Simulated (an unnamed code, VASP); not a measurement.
## ZnO: VASP beside the unnamed code

```
Zn O
1.0
     0.00000    2.06976    2.06976
     2.06976    0.00000    2.06976
     2.06976    2.06976    0.00000
Zn O
1 1
Direct
  0.00000 0.00000 0.00000
  0.50000 0.50000 0.50000
```

Change from the starting cell: hydrostatic strain -3.0%.

Alike in both runs: task single point; functional HSE06; k mesh 8 × 8 × 8; no spin polarisation.

|  | VASP | unnamed code |
| --- | --- | --- |
| version | VASP 6.6.1 | unnamed code |
| potentials or method | VASP PAW PBE potentials, release 64 (Zn, O) | plane waves, PAW |
| plane-wave cutoff (eV) | 520 | 420 |
| occupations | gaussian, width 0.01 eV | fixed |
| valence electrons in the cell | 18 | 18 |

```tsv
	VASP	unnamed code	unnamed code less VASP
gap on the k mesh at the Fermi level (eV)	3.23	3.30	+0.077
pressure (GPa)	24.7	22.4	-2.25
```

The unnamed code's warnings: stress exchange threshold loose, stress scf threshold loose.
